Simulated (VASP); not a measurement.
# Zn4Te3O (Pm-3m) in VASP: notebook

The runs below take Zn4Te3O through single point, with PBE.

Everything below comes from runs of VASP 6.6.1. Logs are shortened: lines on timing, memory, paths and dates and some standing lists are left out, and cuts for length are marked.

## 1. The cell of the first run

It takes space group Pm-3m (No. 221, cubic). Conventional cell: a = 5.552 Å, b = 5.552 Å, c = 5.552 Å, α = 90.00°, β = 90.00°, γ = 90.00°. Within 3.7 Å of Zn (site symmetry 4/mmm) lie 4 Te at 2.78 Å and 2 O at 2.78 Å. Within 3.7 Å of Zn (site symmetry m-3m) lie 6 Te at 2.78 Å. Te (site symmetry 4/mmm) has 6 Zn at 2.78 Å within 3.7 Å. Within 3.7 Å of O (site symmetry m-3m) lie 6 Zn at 2.78 Å.

The cell was generated, and may not be a known phase.

## 2. Single point, PBE

The input, INCAR:

```
SYSTEM = Zn4Te3O
PREC     = Accurate       ! precision mode
ENCUT    = 600            ! plane-wave cutoff, eV
EDIFF    = 1E-6           ! SCF threshold, eV
ISMEAR   = 0              ! smearing method
SIGMA    = 0.15           ! smearing width, eV
LREAL    = .False.        ! projectors in reciprocal space
LASPH    = .True.         ! aspherical terms in the spheres
NELM     = 120            ! most SCF steps
ALGO     = Normal         ! electronic algorithm
ISIF     = 2              ! what is computed and relaxed
LWAVE    = .False.        ! write WAVECAR
LCHARG   = .False.        ! write CHGCAR
GGA      = PE             ! functional
NBANDS   = 46             ! bands
GGA_COMPAT= .False.
```

The input, KPOINTS:

```
regular mesh
0
Gamma
  2 2 2
  0 0 0
```

The input, POSCAR:

```
Zn4Te3O
1.0
    5.5516445995      0.0000000000      0.0000000000
    0.0000000000      5.5516445995      0.0000000000
    0.0000000000      0.0000000000      5.5516445995
Zn Te O
4 3 1
Direct
    0.5000000000      0.0000000000      0.0000000000
    0.0000000000      0.5000000000      0.0000000000
    0.0000000000      0.0000000000      0.5000000000
    0.5000000000      0.5000000000      0.5000000000
    0.0000000000      0.5000000000      0.5000000000
    0.5000000000      0.0000000000      0.5000000000
    0.5000000000      0.5000000000      0.0000000000
    0.0000000000      0.0000000000      0.0000000000
```

Potentials or basis: VASP PAW PBE potentials, release 64 (Zn, Te, O).

Launch:

```
$ cat potpaw_PBE.64/Zn/POTCAR potpaw_PBE.64/Te/POTCAR potpaw_PBE.64/O/POTCAR > POTCAR
$ mpirun -np 1 vasp_std > vasp.out
```

OUTCAR:

```text
SYSTEM = Zn4Te3O
   PREC = Accurate
   ENCUT = 600
   EDIFF = 1E-6
   ISMEAR = 0
   LREAL = .False.
   LASPH = .True.
   NELM = 120
   ISIF = 2
   GGA = PE

 ion  position               nearest neighbor table
   1  0.500  0.000  0.000-   6 2.78   7 2.78   6 2.78   7 2.78
   2  0.000  0.500  0.000-   5 2.78   7 2.78   5 2.78   7 2.78
   3  0.000  0.000  0.500-   5 2.78   6 2.78   5 2.78   6 2.78
   4  0.500  0.500  0.500-   5 2.78   6 2.78   7 2.78   7 2.78   6 2.78   5 2.78
   5  0.000  0.500  0.500-   2 2.78   3 2.78   4 2.78   2 2.78   3 2.78   4 2.78
   6  0.500  0.000  0.500-   1 2.78   3 2.78   4 2.78   1 2.78   4 2.78   3 2.78
   7  0.500  0.500  0.000-   1 2.78   2 2.78   4 2.78   4 2.78   1 2.78   2 2.78
   8  0.000  0.000  0.000-

  LATTYP: Found a simple cubic cell.
 ALAT       =     5.5516445995

  Lattice vectors:

 A1 = (   5.5516445995,   0.0000000000,   0.0000000000)
 A2 = (   0.0000000000,   5.5516445995,   0.0000000000)
 A3 = (   0.0000000000,   0.0000000000,   5.5516445995)

Analysis of symmetry for initial positions (statically):
=====================================================================
 Subroutine PRICEL returns:
 Original cell was already a primitive cell.

 Routine SETGRP: Setting up the symmetry group for a
 simple cubic supercell.

 Subroutine GETGRP returns: Found 48 space group operations
 (whereof 48 operations were pure point group operations)
 out of a pool of 48 trial point group operations.

The static configuration has the point symmetry O_h .

Analysis of symmetry for dynamics (positions and initial velocities):
=====================================================================
 Subroutine PRICEL returns:
 Original cell was already a primitive cell.

 Routine SETGRP: Setting up the symmetry group for a
 simple cubic supercell.

 Subroutine GETGRP returns: Found 48 space group operations
 (whereof 48 operations were pure point group operations)
 out of a pool of 48 trial point group operations.

The dynamic configuration has the point symmetry O_h .

 Subroutine INISYM returns: Found 48 space group operations
 (whereof 48 operations are pure point group operations),
 and found     1 'primitive' translations

----------------------------------------------------------------------------------------

                                     Primitive cell

  volume of cell :     171.1059

  direct lattice vectors                    reciprocal lattice vectors
     5.551644600  0.000000000  0.000000000     0.180126804  0.000000000  0.000000000
     0.000000000  5.551644600  0.000000000     0.000000000  0.180126804  0.000000000
     0.000000000  0.000000000  5.551644600     0.000000000  0.000000000  0.180126804

  length of vectors
     5.551644600  5.551644600  5.551644600     0.180126804  0.180126804  0.180126804

  position of ions in fractional coordinates (direct lattice)
     0.500000000  0.000000000  0.000000000
     0.000000000  0.500000000  0.000000000
     0.000000000  0.000000000  0.500000000
     0.500000000  0.500000000  0.500000000
     0.000000000  0.500000000  0.500000000
     0.500000000  0.000000000  0.500000000
     0.500000000  0.500000000  0.000000000
     0.000000000  0.000000000  0.000000000

  ion indices of the primitive-cell ions
   primitive index   ion index
                 1           1
                 2           2
                 3           3
                 4           4
                 5           5
                 6           6
                 7           7
                 8           8

----------------------------------------------------------------------------------------

 KPOINTS: regular mesh

Automatic generation of k-mesh.
 Grid dimensions read from file:
 generate k-points for:    2    2    2

 Generating k-lattice:

  Cartesian coordinates                     Fractional coordinates (reciprocal lattice)
     0.090063402  0.000000000  0.000000000     0.500000000  0.000000000  0.000000000
     0.000000000  0.090063402  0.000000000     0.000000000  0.500000000  0.000000000
     0.000000000  0.000000000  0.090063402     0.000000000  0.000000000  0.500000000

  Length of vectors
     0.090063402  0.090063402  0.090063402

  Shift w.r.t. Gamma in fractional coordinates (k-lattice)
     0.000000000  0.000000000  0.000000000

 Subroutine IBZKPT returns following result:
 ===========================================

 Found      4 irreducible k-points:

 Following reciprocal coordinates:
            Coordinates               Weight
  0.000000  0.000000  0.000000      1.000000
  0.500000  0.000000  0.000000      3.000000
  0.500000  0.500000  0.000000      3.000000
  0.500000  0.500000  0.500000      1.000000
   k-points           NKPTS =      4   k-points in BZ     NKDIM =      4   number of bands    NBANDS=     46
   number of dos      NEDOS =    301   number of ions     NIONS =      8
   total plane-waves  NPLWV = 110592
   dimension x,y,z NGX =    48 NGY =   48 NGZ =   48
   dimension x,y,z NGXF=    96 NGYF=   96 NGZF=   96
   ions per type =               4   3   1
   NGX,Y,Z   is equivalent  to a cutoff of  14.37, 14.37, 14.37 a.u.
   NGXF,Y,Z  is equivalent  to a cutoff of  28.75, 28.75, 28.75 a.u.
 SYSTEM =  Zn4Te3O
   PREC   = accura    normal or accurate (medium, high low for compatibility)
   ISTART =      0    job   : 0-new  1-cont  2-samecut
   ICHARG =      2    charge: 1-file 2-atom 10-const
   ISPIN  =      1    spin polarized calculation?
   LNONCOLLINEAR =      F non collinear calculations
   LSORBIT =      F    spin-orbit coupling
   LASPH  =      T    aspherical Exc in radial PAW
   ENCUT  =  600.0 eV  44.10 Ry    6.64 a.u.  11.09 11.09 11.09*2*pi/ulx,y,z
   NELM   =    120;   NELMIN=  2; NELMDL= -5     # of ELM steps
   EDIFF  = 0.1E-05   stopping-criterion for ELM
   LREAL  =      F    real-space projection
   EDIFFG = 0.1E-04   stopping-criterion for IOM
   NSW    =      0    number of steps for IOM
   IBRION =     -1    ionic relax: 0-MD 1-quasi-New 2-CG
   NFREE  =      0    steps in history (QN), initial steepest desc. (CG)
   ISIF   =      2    stress and relaxation
   ISYM   =      2    0-nonsym 1-usesym 2-fastsym
   POTIM  = 0.5000    time-step for ionic-motion
   TEBEG  =    0.0;   TEEND  =   0.0 temperature during run
   PSTRESS=    0.0 pullay stress
   NELECT =      72.0000    total number of electrons
   NUPDOWN=      -1.0000    fix difference up-down
   EMIN   =  10.00;   EMAX   =-10.00  energy-range for DOS
   EFERMI =   0.00;   METHOD = LEGACY
   ISMEAR =     0;   SIGMA  =   0.15  broadening in eV -4-tet -1-fermi 0-gaus
   EFERMI_NEDOS =   21; number of points for ismear=-14 and -15
   IALGO  =     38    algorithm
   IMIX   =      4    mixing-type and parameters
     AMIX     =   0.40;   BMIX     =  1.00
     AMIX_MAG =   1.60;   BMIX_MAG =  1.00
  volume/ion in A,a.u.               =      21.39       144.33
  Fermi-wavevector in a.u.,A,eV,Ry     =   1.226772  2.318264 20.476368  1.504971
  Thomas-Fermi vector in A             =   2.361761
   LORBIT       =      0    0 simple, 1 ext, 2 COOP (PROOUT), +10 PAW based schemes
   GGA     = PE    functional components
   LHFCALC =     F    Hartree Fock is set to
   AEXX    =    0.0000 exact exchange contribution
   IVDW    =     0    specifies the selected vdW correction
   LEPSILON=     F    determine dielectric tensor
   LRPA    =     F    only Hartree local field effects (RPA)
 non-spin polarized calculation
 Gauss-broadening in eV      SIGMA  =   0.15
  energy-cutoff  :      600.00
  volume of cell :      171.11
 maximum number of plane-waves:      5832
 NGX is ok and might be reduce to    48

 number of electron      72.0000034 magnetization

 Free energy of the ion-electron system (eV)
  ---------------------------------------------------
  ext. energy  EPLUGINS =         0.00000000
  ---------------------------------------------------
  free energy    TOTEN  =       -19.61904176 eV

  energy without entropy =      -19.55624109  energy(sigma->0) =      -19.58764143

 E-fermi :   4.3355     XC(G=0): -10.0552

 val. band max:        4.2416967992   @ k =   0.5000   0.5000   0.5000
 cond. band min:       4.3908842044   @ k =   0.5000   0.5000   0.5000
 fundamental gap:      0.1491874052
 Fermi energy:         4.3355207913

 k-point     1 :       0.0000    0.0000    0.0000
  band No.  band energies     occupation
      1     -10.8748      2.00000
      2      -8.4002      2.00000
      3      -6.8024      2.00000
      4      -6.8024      2.00000
      5      -3.0034      2.00000
      6      -3.0034      2.00000
[... 38 lines left out ...]
     45      11.3741      0.00000
     46      11.3741      0.00000

 k-point     2 :       0.5000    0.0000    0.0000
  band No.  band energies     occupation
      1     -10.8525      2.00000
      2      -7.9208      2.00000
      3      -7.3358      2.00000
      4      -6.6530      2.00000
      5      -3.2144      2.00000
      6      -3.0184      2.00000
[... 38 lines left out ...]
     45       9.8193      0.00000
     46      10.5482      0.00000

 k-point     3 :       0.5000    0.5000    0.0000
  band No.  band energies     occupation
      1     -10.8376      2.00000
      2      -7.2548      2.00000
      3      -7.2001      2.00000
      4      -7.2001      2.00000
      5      -3.2304      2.00000
      6      -3.2249      2.00000
[... 38 lines left out ...]
     45       9.2102      0.00000
     46       9.5814      0.00000

 k-point     4 :       0.5000    0.5000    0.5000
  band No.  band energies     occupation
      1     -10.8266      2.00000
      2      -7.0202      2.00000
      3      -7.0202      2.00000
      4      -7.0202      2.00000
      5      -3.2791      2.00000
      6      -3.2412      2.00000
[... 38 lines left out ...]
     45       8.7886      0.00000
     46       8.7886      0.00000

------------------------ aborting loop because EDIFF is reached ----------------------------------------

  FORCE on cell =-STRESS in cart. coord.  units (eV):
  Direction    XX          YY          ZZ          XY          YZ          ZX
  --------------------------------------------------------------------------------------
  -------------------------------------------------------------------------------------
  Total        0.5941338      0.5941338      0.5941338      0.0000000      0.0000000      0.0000000
  in kB        5.5632662      5.5632662      5.5632662      0.0000000      0.0000000      0.0000000
  external PRESSURE =       5.5632662 kB  Pullay stress =       0.0000000 kB

 VOLUME and BASIS-vectors are now :
 -----------------------------------------------------------------------------
  energy-cutoff  :      600.00
  volume of cell :      171.11
      direct lattice vectors                 reciprocal lattice vectors
     5.551644600  0.000000000  0.000000000     0.180126804  0.000000000  0.000000000
     0.000000000  5.551644600  0.000000000     0.000000000  0.180126804  0.000000000
     0.000000000  0.000000000  5.551644600     0.000000000  0.000000000  0.180126804

 POSITION                                       TOTAL-FORCE (eV/Angst)
 -----------------------------------------------------------------------------------
      2.77582      0.00000      0.00000         0.000000      0.000000      0.000000
      0.00000      2.77582      0.00000         0.000000      0.000000      0.000000
      0.00000      0.00000      2.77582         0.000000      0.000000      0.000000
      2.77582      2.77582      2.77582         0.000000      0.000000      0.000000
      0.00000      2.77582      2.77582         0.000000      0.000000      0.000000
      2.77582      0.00000      2.77582         0.000000      0.000000      0.000000
      2.77582      2.77582      0.00000         0.000000      0.000000      0.000000
      0.00000      0.00000      0.00000         0.000000      0.000000      0.000000
 -----------------------------------------------------------------------------------
    total drift:                                0.000000      0.000000      0.000000

  FREE ENERGIE OF THE ION-ELECTRON SYSTEM (eV)
  ---------------------------------------------------
  free  energy   TOTEN  =       -19.6190417589 eV

  energy  without entropy=      -19.5562410923  energy(sigma->0) =      -19.58764143
```

It took 72 s on 1 thread of Intel Xeon 8481C, shared host; peak memory 0.33 GiB.

Results:

```yaml
Free_energy: -19.6190 eV
Pressure: 0.6 GPa
Band_gap_on_the_k_mesh: zero (bands 36 and 37 overlap by 0.46 eV)
```

Caveat: the k points lie up to 0.57 Å⁻¹ apart; semilocal functionals underestimate gaps, and a narrow one can read as zero; spin-orbit coupling is left out, which moves the levels of the heavy elements.

## 3. Single point, PBE

This run uses another cell than the first one, of 21.79 Å³/atom.

The input, INCAR:

```
ALGO     = Normal         # electronic algorithm
EDIFF    = 1E-6           # SCF threshold, eV
ENCUT    = 600            # plane-wave cutoff, eV
GGA      = PE             # functional
GGA_COMPAT= False        
ISIF     = 2              # what is computed and relaxed
ISMEAR   = 0              # smearing method
LASPH    = True           # aspherical terms in the spheres
LCHARG   = False          # write CHGCAR
LREAL    = False          # projectors in reciprocal space
LWAVE    = False          # write WAVECAR
NBANDS   = 46             # bands
NELM     = 120            # most SCF steps
PREC     = Accurate       # precision mode
SIGMA    = 0.15           # smearing width, eV
```

The input, KPOINTS:

```
k-points
0
Gamma
  2 2 2
```

The input, POSCAR:

```
Zn4Te3O
1.0
    5.5864690760      0.0000000000      0.0000000000
    0.0000000000      5.5864690760      0.0000000000
    0.0000000000      0.0000000000      5.5864690760
Zn Te O
4 3 1
Direct
    0.0000000000      0.5000000000      0.5000000000
    0.5000000000      0.0000000000      0.5000000000
    0.5000000000      0.5000000000      0.0000000000
    0.0000000000      0.0000000000      0.0000000000
    0.5000000000      0.0000000000      0.0000000000
    0.0000000000      0.5000000000      0.0000000000
    0.0000000000      0.0000000000      0.5000000000
    0.5000000000      0.5000000000      0.5000000000
```

Potentials or basis: VASP PAW PBE potentials, release 64 (Zn, Te, O).

Launch:

```
$ cat potpaw_PBE.64/Zn/POTCAR potpaw_PBE.64/Te/POTCAR potpaw_PBE.64/O/POTCAR > POTCAR
$ mpirun -np 1 vasp_std > vasp.out
```

It took 55 s on 1 thread of Intel Xeon 8481C, shared host; peak memory 0.34 GiB.

It converged, with:

| Item | Value |
| --- | --- |
| Free energy | -19.6202 eV |
| Pressure | -0.6 GPa |
| Band gap on the k mesh | zero (bands 36 and 37 overlap by 0.41 eV) |

Levels at points of the mesh, in eV from the Fermi level:
```csv
k point,band 32,band 33,band 34,band 35,band 36,band 37,band 38,band 39,band 40,band 41
"(0.00, 0.00, 0.00)",-1.69,-1.69,-1.69,-1.03,-1.03,-0.36,-0.36,-0.36,0.60,4.35
"(0.50, 0.00, 0.00)",-1.93,-1.60,-1.60,-0.85,-0.85,0.86,1.67,1.68,3.21,4.84
"(0.50, 0.50, 0.00)",-1.27,-0.35,-0.35,-0.33,-0.10,2.33,2.33,2.92,2.98,4.35
"(0.50, 0.50, 0.50)",-0.09,-0.09,0.05,0.05,0.05,1.25,3.27,3.27,3.27,3.84
```

Caveat: the k points lie up to 0.56 Å⁻¹ apart; semilocal functionals underestimate gaps, and a narrow one can read as zero; spin-orbit coupling is left out, which moves the levels of the heavy elements.

The gap in the log of VASP goes by the Fermi energy; the results here count the filled bands.